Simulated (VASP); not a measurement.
Set up this calculation in VASP 6.6.1, as the native input.

```
Task                   : relaxation of cell and atoms
Functional             : PBE
Potentials or basis    : VASP PAW PBE potentials, release 64 (Ho_3, Si, I), 4f in core
Cutoff                 : 500 eV
k mesh                 : 3 × 3 × 3
Occupations            : gaussian, width 0.2 eV
Spin                   : no spin polarisation
Dipole correction      : no
Further INCAR settings : ALGO = Normal; EDIFF = 1e-07; IBRION = 2; EDIFFG = -0.08; NSW = 36; ISIF = 3
```

The structure of HoSiI4 lies in POSCAR:

```
HoSiI4
1.0
    7.2589630700      0.0000000000      0.0000000000
    0.0000000000      7.2589630700      0.0000000000
    0.0000000000      0.0000000000      4.9744977000
Ho Si I
1 1 4
Direct
    0.5000000000      0.5000000000      0.0000000000
    0.0000000000      0.0000000000      0.0000000000
    0.8348599800      0.5000000000      0.0000000000
    0.1651400200      0.5000000000      0.0000000000
    0.5000000000      0.8348599800      0.0000000000
    0.5000000000      0.1651400200      0.0000000000
```

The cell was generated, and may not be a known phase.

These files were run (other wordings do the same):

INCAR

```
SYSTEM = HoSiI4
PREC = Accurate
ENCUT = 500
EDIFF = 1E-7
ISMEAR = 0
SIGMA = 0.2
LREAL = .False.
LASPH = .True.
NELM = 200
ALGO = Normal
ISIF = 3
LWAVE = .False.
LCHARG = .False.
GGA = PE
IBRION = 2
NSW = 36
EDIFFG = -0.08
GGA_COMPAT = .False.
NELMIN = 4
LMAXMIX = 6
```

KPOINTS

```
regular mesh
0
Gamma
  3 3 3
  0 0 0
```

Potentials or basis: VASP PAW PBE potentials, release 64 (Ho_3, Si, I), 4f in core.

The run is started by

```sh
$ cat potpaw_PBE.64/Ho_3/POTCAR potpaw_PBE.64/Si/POTCAR potpaw_PBE.64/I/POTCAR > POTCAR
$ mpirun -np 1 vasp_std > vasp.out
```

Results of the run:

```json
{
  "Relaxed volume": "74.15 Å³/atom",
  "Relaxed cell": "a = 9.524 Å, b = 9.524 Å, c = 4.905 Å, α = 90.00°, β = 90.00°, γ = 90.00°",
  "Space group after relaxing (to 0.1 Å)": "P4/mmm (No. 123)",
  "Energy gained by relaxing": "2015.7 meV/atom",
  "Ionic steps": "12",
  "Pressure after relaxing": "0.0 GPa",
  "Largest force after relaxing": "0.011 eV/Å",
  "Band gap on the k mesh": "zero (an odd number of electrons rules out a gap without spin polarisation)"
}
```

Caveat: the k points lie up to 0.43 Å⁻¹ apart in the final cell, too coarse for converged energies and pressures of a metal; the volume moved by over 15 % at a fixed basis, so the end points are rough; spin-orbit coupling is left out, which moves the levels of the heavy elements; the 4f electrons are frozen in the core, so they carry no moment and show no levels; an odd number of electrons without spin polarisation forces a metal; a magnetic or distorted state may lie lower; the run has no spin polarisation.

It took 27 min on 1 thread of AMD EPYC 7571 (shared host), peak memory 0.32 GiB.
